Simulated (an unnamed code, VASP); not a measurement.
## WF2 in VASP and in the unnamed code

```
W F
1.0
     0.00000    2.67970    2.67970
     2.67970    0.00000    2.67970
     2.67970    2.67970    0.00000
W F
1 2
Direct
  0.00000 0.00000 0.00000
  0.25000 0.25000 0.25000
  0.75000 0.75000 0.75000
```

Alike in both runs: task relaxation of cell and atoms; functional PBE; k mesh 10 × 10 × 10; occupations gaussian, width 0.02 eV; no spin polarisation; Hubbard terms W d U = 6.2 eV.

|  | VASP | unnamed code |
| --- | --- | --- |
| version | VASP 6.6.1 | unnamed code |
| potentials or method | VASP PAW PBE potentials, release 64 (W_sv, F) | scalar-relativistic, plane waves, PAW |
| plane-wave cutoff (eV) | 600 | 420 |
| valence electrons in the cell | 28 | 28 |

|  | VASP | unnamed code | unnamed code less VASP |
| --- | --- | --- | --- |
| relaxed volume (Å³/atom) | 12.85 | 12.83 | -0.025 |
| relaxed length of the cell vector where the two differ most in proportion (Å) | 3.792 | 3.790 | -0.0024 |

The programs project onto different local orbitals, so the same U acts differently, and such runs can settle in different states.

Spin-orbit coupling is off throughout.

Cost of the runs:

- unnamed code: 11 s of wall time on 1 thread of an AMD EPYC (Zen 3), started by `dft run input.yaml --threads 1 --pin off --max-ram 2560MiB --backend cpu --events-out ev --progress --plain --runs-dir out`.

Each run was timed once on a shared host, so it is rough. The unnamed code's time covers its whole relaxation, of 2 steps. The unnamed code was a development build.
